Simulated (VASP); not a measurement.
Write the native input for VASP 6.6.1 that does the following.

| Item | Value |
| --- | --- |
| Task | single point |
| Functional | PBEsol |
| Potentials or basis | VASP PAW PBE potentials, release 64 (In_d, As) |
| Cutoff | 400 eV |
| k mesh | 12 × 12 × 12 |
| Occupations | gaussian, width 0.1 eV |
| Spin | no spin polarisation |
| Dipole correction | no |
| k mesh for the DOS | 18 × 18 × 18 |
| Occupations for the DOS | tetrahedron |
| Further INCAR settings | ALGO = Normal; EDIFF = 1e-06 |

InAs:

```
In As
1.0
     0.00000    3.04375    3.04375
     3.04375    0.00000    3.04375
     3.04375    3.04375    0.00000
In As
1 1
Direct
  0.00000 0.00000 0.00000
  0.25000 0.25000 0.25000
```

These files were run (other wordings do the same):

POSCAR

```
InAs
1.0
    0.0000000000      3.0437484046      3.0437484046
    3.0437484046      0.0000000000      3.0437484046
    3.0437484046      3.0437484046      0.0000000000
In As
1 1
Direct
    0.0000000000      0.0000000000      0.0000000000
    0.2500000000      0.2500000000      0.2500000000
```

INCAR.step1

```
SYSTEM = InAs
ALGO = Normal ; EDIFF = 1E-6
ENCUT = 400 ; GGA = PS
GGA_COMPAT = .False. ; ISIF = 2
ISMEAR = 0 ; LASPH = .True.
LCHARG = .True. ; LORBIT = 11
LREAL = .False. ; LWAVE = .False.
NBANDS = 16 ; NEDOS = 2001
NELM = 120 ; PREC = Accurate
SIGMA = 0.1
```

KPOINTS.step1

```
k-points
0
Gamma
  12 12 12
  0 0 0
```

INCAR.step2

```
SYSTEM = InAs
ALGO = Normal ; EDIFF = 1E-6
ENCUT = 400 ; GGA = PS
GGA_COMPAT = .False. ; ICHARG = 11
ISIF = 2 ; ISMEAR = -5
LASPH = .True. ; LCHARG = .False.
LORBIT = 10 ; LREAL = .False.
LWAVE = .False. ; NEDOS = 1001
NELM = 120 ; PREC = Accurate
SIGMA = 0.1
```

KPOINTS.step2

```
k-points
0
Gamma
  18 18 18
  0 0 0
```

Potentials or basis: VASP PAW PBE potentials, release 64 (In_d, As).

The run is started by

```console
$ cat potpaw_PBE.64/In_d/POTCAR potpaw_PBE.64/As/POTCAR > POTCAR
$ cp INCAR.step1 INCAR
$ cp KPOINTS.step1 KPOINTS
$ mpirun -np 1 vasp_std > vasp.out
$ cp INCAR.step2 INCAR
$ cp KPOINTS.step2 KPOINTS
$ mpirun -np 1 vasp_std > vasp.out
```

It gave:

| Item | Value |
| --- | --- |
| Valence electrons inside the program's atomic spheres | In 11.45; As 2.79 |

Run time: 82 s on 1 thread of Intel(R) Xeon(R) Processor (Emerald Rapids), with other jobs on the host, peak memory 0.23 GiB.
